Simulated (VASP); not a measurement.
# Cs2BeVF6 (Fm-3m) in VASP: single point with r2SCAN

Aim: the single point of Cs2BeVF6 with r2SCAN.

Everything below comes from runs of VASP 6.6.1. Logs are shortened: lines on timing, memory, paths and dates and some standing lists are left out, and cuts for length are marked.

### 1 The cell of the first run

It takes space group Fm-3m (No. 225, cubic). Conventional cell: a = 8.620 Å, b = 8.620 Å, c = 8.620 Å, α = 90.00°, β = 90.00°, γ = 90.00°. F (site symmetry 4mm) has 1 V at 1.85 Å and 1 Be at 2.46 Å within 2.5 Å. Within 3.2 Å of Be (site symmetry m-3m) lie 6 F at 2.46 Å. V (site symmetry m-3m) has 6 F at 1.85 Å within 2.5 Å. Cs (site symmetry -43m) has 12 F at 3.06 Å and 4 Be at 3.73 Å and 4 V at 3.73 Å within 4.0 Å.

### 2 Single point, r2SCAN

POSCAR reads:

```
Cs2BeVF6
1.0
    0.0000000000      4.3098000000      4.3098000000
    4.3098000000      0.0000000000      4.3098000000
    4.3098000000      4.3098000000      0.0000000000
F Be V Cs
6 1 1 2
Direct
    0.7850000000      0.2150000000      0.2150000000
    0.2150000000      0.7850000000      0.2150000000
    0.2150000000      0.7850000000      0.7850000000
    0.7850000000      0.2150000000      0.7850000000
    0.2150000000      0.2150000000      0.7850000000
    0.7850000000      0.7850000000      0.2150000000
    0.5000000000      0.5000000000      0.5000000000
    0.0000000000      0.0000000000      0.0000000000
    0.2500000000      0.2500000000      0.2500000000
    0.7500000000      0.7500000000      0.7500000000
```

INCAR.step1 reads:

```
PREC = Accurate
ENCUT = 520
ISMEAR = -1
SIGMA = 0.1
LREAL = F
LASPH = T
NELM = 80
NBANDS = 48
GGA = PE
ALGO = Normal
EDIFF = 1E-4
LWAVE = T
LCHARG = F
```

INCAR.step2 reads:

```
PREC = Accurate
ENCUT = 520
EDIFF = 1E-6
ISMEAR = -1
SIGMA = 0.1
LREAL = F
LASPH = T
NELM = 80
ALGO = Normal
ISIF = 2
LWAVE = F
LCHARG = T
METAGGA = R2SCAN
LMIXTAU = T
LELF = T
LVHAR = T
NBANDS = 48
ISTART = 1
```

KPOINTS reads:

```
Automatic mesh
0
Gamma
  4 4 4
```

Potentials or basis: VASP PAW PBE potentials, release 64 (F, Be, V_sv, Cs_sv).

The run is started by

```bash
$ cat potpaw_PBE.64/F/POTCAR potpaw_PBE.64/Be/POTCAR potpaw_PBE.64/V_sv/POTCAR potpaw_PBE.64/Cs_sv/POTCAR > POTCAR
$ cp INCAR.step1 INCAR
$ mpirun -np 1 vasp_std > vasp.out
$ cp INCAR.step2 INCAR
$ mpirun -np 1 vasp_std > vasp.out
```

OUTCAR:

```text
PREC = Accurate
   ENCUT = 520
   EDIFF = 1E-6
   ISMEAR = -1
   LREAL = F
   LASPH = T
   NELM = 80
   ISIF = 2
   METAGGA = R2SCAN
   ISTART = 1

 ion  position               nearest neighbor table
   1  0.785  0.215  0.215-   8 1.85
   2  0.215  0.785  0.215-   8 1.85
   3  0.215  0.785  0.785-   8 1.85
   4  0.785  0.215  0.785-   8 1.85
   5  0.215  0.215  0.785-   8 1.85
   6  0.785  0.785  0.215-   8 1.85
   7  0.500  0.500  0.500-
   8  0.000  0.000  0.000-   1 1.85   2 1.85   3 1.85   4 1.85   5 1.85   6 1.85
   9  0.250  0.250  0.250-
  10  0.750  0.750  0.750-

  LATTYP: Found a face centered cubic cell.
 ALAT       =     8.6196000000

  Lattice vectors:

 A1 = (   0.0000000000,   4.3098000000,   4.3098000000)
 A2 = (   4.3098000000,   0.0000000000,   4.3098000000)
 A3 = (   4.3098000000,   4.3098000000,   0.0000000000)

Analysis of symmetry for initial positions (statically):
=====================================================================
 Subroutine PRICEL returns:
 Original cell was already a primitive cell.

 Routine SETGRP: Setting up the symmetry group for a
 face centered cubic supercell.

 Subroutine GETGRP returns: Found 48 space group operations
 (whereof 48 operations were pure point group operations)
 out of a pool of 48 trial point group operations.

The static configuration has the point symmetry O_h .

Analysis of symmetry for dynamics (positions and initial velocities):
=====================================================================
 Subroutine PRICEL returns:
 Original cell was already a primitive cell.

 Routine SETGRP: Setting up the symmetry group for a
 face centered cubic supercell.

 Subroutine GETGRP returns: Found 48 space group operations
 (whereof 48 operations were pure point group operations)
 out of a pool of 48 trial point group operations.

The dynamic configuration has the point symmetry O_h .

 Subroutine INISYM returns: Found 48 space group operations
 (whereof 48 operations are pure point group operations),
 and found     1 'primitive' translations

----------------------------------------------------------------------------------------

                                     Primitive cell

  volume of cell :     160.1037

  direct lattice vectors                    reciprocal lattice vectors
     0.000000000  4.309800000  4.309800000    -0.116014664  0.116014664  0.116014664
     4.309800000  0.000000000  4.309800000     0.116014664 -0.116014664  0.116014664
     4.309800000  4.309800000  0.000000000     0.116014664  0.116014664 -0.116014664

  length of vectors
     6.094977611  6.094977611  6.094977611     0.200943293  0.200943293  0.200943293

  position of ions in fractional coordinates (direct lattice)
     0.785000000  0.215000000  0.215000000
     0.215000000  0.785000000  0.215000000
     0.215000000  0.785000000  0.785000000
     0.785000000  0.215000000  0.785000000
     0.215000000  0.215000000  0.785000000
     0.785000000  0.785000000  0.215000000
     0.500000000  0.500000000  0.500000000
     0.000000000  0.000000000  0.000000000
     0.250000000  0.250000000  0.250000000
     0.750000000  0.750000000  0.750000000

  ion indices of the primitive-cell ions
   primitive index   ion index
                 1           1
                 2           2
                 3           3
                 4           4
                 5           5
                 6           6
                 7           7
                 8           8
                 9           9
                10          10

----------------------------------------------------------------------------------------

 KPOINTS: Automatic mesh

Automatic generation of k-mesh.
 Grid dimensions read from file:
 generate k-points for:    4    4    4

 Generating k-lattice:

  Cartesian coordinates                     Fractional coordinates (reciprocal lattice)
    -0.029003666  0.029003666  0.029003666     0.250000000  0.000000000  0.000000000
     0.029003666 -0.029003666  0.029003666     0.000000000  0.250000000  0.000000000
     0.029003666  0.029003666 -0.029003666     0.000000000  0.000000000  0.250000000

  Length of vectors
     0.050235823  0.050235823  0.050235823

  Shift w.r.t. Gamma in fractional coordinates (k-lattice)
     0.000000000  0.000000000  0.000000000

 Subroutine IBZKPT returns following result:
 ===========================================

 Found      8 irreducible k-points:

 Following reciprocal coordinates:
            Coordinates               Weight
  0.000000  0.000000  0.000000      1.000000
  0.250000  0.000000  0.000000      8.000000
  0.500000  0.000000  0.000000      4.000000
  0.250000  0.250000  0.000000      6.000000
  0.500000  0.250000  0.000000     24.000000
 -0.250000  0.250000  0.000000     12.000000
  0.500000  0.500000  0.000000      3.000000
 -0.250000  0.500000  0.250000      6.000000
   k-points           NKPTS =      8   k-points in BZ     NKDIM =      8   number of bands    NBANDS=     48
   number of dos      NEDOS =    301   number of ions     NIONS =     10
   total plane-waves  NPLWV = 110592
   dimension x,y,z NGX =    48 NGY =   48 NGZ =   48
   dimension x,y,z NGXF=    96 NGYF=   96 NGZF=   96
   ions per type =               6   1   1   2
   NGX,Y,Z   is equivalent  to a cutoff of  13.09, 13.09, 13.09 a.u.
   NGXF,Y,Z  is equivalent  to a cutoff of  26.18, 26.18, 26.18 a.u.
 SYSTEM =  unknown system
   PREC   = accura    normal or accurate (medium, high low for compatibility)
   ISTART =      1    job   : 0-new  1-cont  2-samecut
   ICHARG =      0    charge: 1-file 2-atom 10-const
   ISPIN  =      1    spin polarized calculation?
   LNONCOLLINEAR =      F non collinear calculations
   LSORBIT =      F    spin-orbit coupling
   LASPH  =      T    aspherical Exc in radial PAW
   ENCUT  =  520.0 eV  38.22 Ry    6.18 a.u.  11.33 11.33 11.33*2*pi/ulx,y,z
   NELM   =     80;   NELMIN=  2; NELMDL=  0     # of ELM steps
   EDIFF  = 0.1E-05   stopping-criterion for ELM
   LREAL  =      F    real-space projection
   EDIFFG = 0.1E-04   stopping-criterion for IOM
   NSW    =      0    number of steps for IOM
   IBRION =     -1    ionic relax: 0-MD 1-quasi-New 2-CG
   NFREE  =      0    steps in history (QN), initial steepest desc. (CG)
   ISIF   =      2    stress and relaxation
   ISYM   =      2    0-nonsym 1-usesym 2-fastsym
   POTIM  = 0.5000    time-step for ionic-motion
   TEBEG  =    0.0;   TEEND  =   0.0 temperature during run
   PSTRESS=    0.0 pullay stress
   NELECT =      75.0000    total number of electrons
   NUPDOWN=      -1.0000    fix difference up-down
   EMIN   =  10.00;   EMAX   =-10.00  energy-range for DOS
   EFERMI =   0.00;   METHOD = LEGACY
   ISMEAR =    -1;   SIGMA  =   0.10  broadening in eV -4-tet -1-fermi 0-gaus
   EFERMI_NEDOS =   21; number of points for ismear=-14 and -15
   IALGO  =     38    algorithm
   IMIX   =      4    mixing-type and parameters
     AMIX     =   0.40;   BMIX     =  1.00
     AMIX_MAG =   1.60;   BMIX_MAG =  1.00
  volume/ion in A,a.u.               =      16.01       108.04
  Fermi-wavevector in a.u.,A,eV,Ry     =   1.271437  2.402667 21.994522  1.616552
  Thomas-Fermi vector in A             =   2.404370
   LORBIT       =      0    0 simple, 1 ext, 2 COOP (PROOUT), +10 PAW based schemes
   METAGGA = R2SCAN    functional components
   LHFCALC =     F    Hartree Fock is set to
   AEXX    =    0.0000 exact exchange contribution
   IVDW    =     0    specifies the selected vdW correction
   LEPSILON=     F    determine dielectric tensor
   LRPA    =     F    only Hartree local field effects (RPA)
 non-spin polarized calculation
  energy-cutoff  :      520.00
  volume of cell :      160.10
 maximum number of plane-waves:      4338
 NGX is ok and might be reduce to    48
   NGX = 23   NGY = 23   NGZ = 23

 number of electron      75.0000034 magnetization

 Free energy of the ion-electron system (eV)
  ---------------------------------------------------
  ext. energy  EPLUGINS =         0.00000000
  ---------------------------------------------------
  free energy    TOTEN  =      -111.16309737 eV

  energy without entropy =     -110.74510950  energy(sigma->0) =     -110.95410344

 E-fermi :   3.6924     XC(G=0): -10.0750

 val. band max:        3.6575080903   @ k =  -0.2500   0.2500   0.0000
 cond. band min:       3.7278905722   @ k =   0.5000   0.5000   0.0000
 fundamental gap:      0.0703824819
 Fermi energy:         3.6924096357

 k-point     1 :       0.0000    0.0000    0.0000
  band No.  band energies     occupation
      1     -65.1591      2.00000
      2     -37.9971      2.00000
      3     -37.9971      2.00000
      4     -37.9971      2.00000
      5     -23.2690      2.00000
      6     -22.7773      2.00000
[... 40 lines left out ...]
     47       7.7426      0.00000
     48       9.4217      0.00000

 k-point     2 :       0.2500    0.0000    0.0000
  band No.  band energies     occupation
      1     -65.1591      2.00000
      2     -37.9972      2.00000
      3     -37.9971      2.00000
      4     -37.9971      2.00000
      5     -23.2356      2.00000
      6     -22.7856      2.00000
[... 40 lines left out ...]
     47       8.2529      0.00000
     48       9.9694      0.00000

 k-point     3 :       0.5000    0.0000    0.0000
  band No.  band energies     occupation
      1     -65.1591      2.00000
      2     -37.9972      2.00000
      3     -37.9971      2.00000
      4     -37.9971      2.00000
      5     -23.1990      2.00000
      6     -22.7930      2.00000
[... 244 lines left out ...]
     47       9.1798      0.00000
     48       9.6442      0.00000

 k-point     8 :      -0.2500    0.5000    0.2500
  band No.  band energies     occupation
      1     -65.1591      2.00000
      2     -37.9972      2.00000
      3     -37.9971      2.00000
      4     -37.9971      2.00000
      5     -23.1751      2.00000
      6     -22.8129      2.00000
[... 40 lines left out ...]
     47       8.9759      0.00000
     48      10.0243      0.00000

------------------------ aborting loop because EDIFF is reached ----------------------------------------

  FORCE on cell =-STRESS in cart. coord.  units (eV):
  Direction    XX          YY          ZZ          XY          YZ          ZX
  --------------------------------------------------------------------------------------
  -------------------------------------------------------------------------------------
  Total        8.0695252      8.0695252      8.0695252      0.0000000      0.0000000     -0.0000000
  in kB       80.7527312     80.7527312     80.7527312      0.0000000      0.0000000     -0.0000000
  external PRESSURE =      80.7527312 kB  Pullay stress =       0.0000000 kB

 VOLUME and BASIS-vectors are now :
 -----------------------------------------------------------------------------
  energy-cutoff  :      520.00
  volume of cell :      160.10
      direct lattice vectors                 reciprocal lattice vectors
     0.000000000  4.309800000  4.309800000    -0.116014664  0.116014664  0.116014664
     4.309800000  0.000000000  4.309800000     0.116014664 -0.116014664  0.116014664
     4.309800000  4.309800000  0.000000000     0.116014664  0.116014664 -0.116014664

 POSITION                                       TOTAL-FORCE (eV/Angst)
 -----------------------------------------------------------------------------------
      1.85321      4.30980      4.30980         1.013698     -0.000000      0.000000
      4.30980      1.85321      4.30980         0.000000      1.013698      0.000000
      6.76639      4.30980      4.30980        -1.013698     -0.000000      0.000000
      4.30980      6.76639      4.30980         0.000000     -1.013698      0.000000
      4.30980      4.30980      1.85321         0.000000     -0.000000      1.013698
      4.30980      4.30980      6.76639         0.000000     -0.000000     -1.013698
      4.30980      4.30980      4.30980         0.000000     -0.000000      0.000000
      0.00000      0.00000      0.00000         0.000000     -0.000000      0.000000
      2.15490      2.15490      2.15490         0.000000     -0.000000     -0.000000
      6.46470      6.46470      6.46470         0.000000      0.000000      0.000000
 -----------------------------------------------------------------------------------
    total drift:                                0.000000      0.000000     -0.000000

  FREE ENERGIE OF THE ION-ELECTRON SYSTEM (eV)
  ---------------------------------------------------
  free  energy   TOTEN  =      -111.1630973712 eV

  energy  without entropy=     -110.7451095047  energy(sigma->0) =     -110.95410344
```

It took 8.7 min on 1 thread of Intel Xeon 8259CL, shared host; peak memory 0.4 GiB.

What came out:

```yaml
Free_energy: -111.1631 eV
Pressure: 8.1 GPa
Largest_force: 1.014 eV/Å
Band_gap_on_the_k_mesh: zero (an odd number of electrons rules out a gap without spin polarisation)
```

Forces on the atoms (eV/Å):
```
F    1.014  0.000  0.000
F    0.000  1.014  0.000
F   -1.014  0.000  0.000
F    0.000 -1.014  0.000
F    0.000  0.000  1.014
F    0.000  0.000 -1.014
Be   0.000  0.000  0.000
V    0.000  0.000  0.000
Cs   0.000  0.000  0.000
Cs   0.000  0.000  0.000
```

Caveat: the cell stands under pressure; the PAW data sets were made with another functional, which shifts forces and pressure a little; spin-orbit coupling is left out, which moves the levels of the heavy elements; an odd number of electrons without spin polarisation forces a metal; a magnetic or distorted state may lie lower; the run has no spin polarisation; semilocal functionals often make such compounds metallic where correlation or magnetic order opens a gap, which also shifts bond lengths.

The gap in the log of VASP goes by the Fermi energy; the results here count the filled bands.